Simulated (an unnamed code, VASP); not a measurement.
## One calculation of SiC, two programs

File INCAR:

```
SYSTEM = SiC
PREC = Accurate
ENCUT = 520
EDIFF = 1E-6
ISMEAR = 0
SIGMA = 0.02
LREAL = .False.
LASPH = .True.
NELM = 120
ALGO = Normal
ISIF = 2
LWAVE = .False.
LCHARG = .False.
LDIPOL = .True.
IDIPOL = 3
DIPOL = 0.5 0.5 0.500
GGA = PE
IVDW = 12
NBANDS = 11
GGA_COMPAT = .False.
NELMDL = -8
```

KPOINTS

```
Automatic mesh
0
Gamma
  9 9 1
  0 0 0
```

POSCAR

```
SiC
1.0
    3.0160000000      0.0000000000      0.0000000000
   -1.5080000000      2.6119326178      0.0000000000
    0.0000000000      0.0000000000     28.0000000000
C Si
1 1
Direct
    0.3333333333      0.6666666667      0.5101964286
    0.6666666667      0.3333333333      0.4898035714
```

Input for the unnamed code:

```yaml
crystal:
  lattice:
    - [3.016, 0.0, 0.0]
    - [-1.508, 2.6119326178, 0.0]
    - [0.0, 0.0, 28.0]
  atoms:
    - { symbol: C, position: [0.3333333333, 0.6666666667, 0.5101964286] }
    - { symbol: Si, position: [0.6666666667, 0.3333333333, 0.4898035714] }
  periodic: [true, true, false]
basis:
  ecutwfc: 420
kpoints:
  mp_grid: { grid: [9, 9, 1] }
hamiltonian:
  xc: pbe
  dispersion: d3bj
scf:
  occupations: { method: gaussian, width: 0.02 }
output:
  forces: true
  stress: true
  eigenvalues: true
```

Alike in both runs: task single point; functional PBE; dispersion D3(BJ); k mesh 9 × 9 × 1; occupations gaussian, width 0.02 eV; no spin polarisation.

```csv
,VASP,unnamed code
version,VASP 6.6.1,unnamed code
potentials or method,"VASP PAW PBE potentials, release 64 (C, Si), cutoff 520 eV","scalar-relativistic, plane waves, PAW"
valence electrons in the cell,8,8
```

The unnamed code gave:

```
gap on the k mesh at the Fermi level (eV) : 1.46
least direct gap on the mesh (eV)         : 1.55
rms of the force components (eV/Å)        : 1.848
```

Which values does VASP return?

gap on the k mesh at the Fermi level (eV): 1.45; least direct gap on the mesh (eV): 1.54; rms of the force components (eV/Å): 1.854.

Atom by atom the forces differ by 0.006 eV/Å (rms over components).

Run times:

|  | unnamed code | VASP |
| --- | --- | --- |
| wall time | 0.9 s | not given |
| run on | 4 threads | 1 core |
| processor | Intel Xeon 6975P-C (Granite Rapids) | Intel Xeon Platinum 8559C (Emerald Rapids) |
| launch command | `dft run input.yaml --threads 4 --pin off --max-ram 12288MiB --backend cpu --events-out ev --progress --plain --runs-dir out` | `mpirun -np 1 vasp_std > vasp.out` |

Each run was timed once on a shared host, so it is rough. A time includes anything else that the run computed. The unnamed code was a development build.
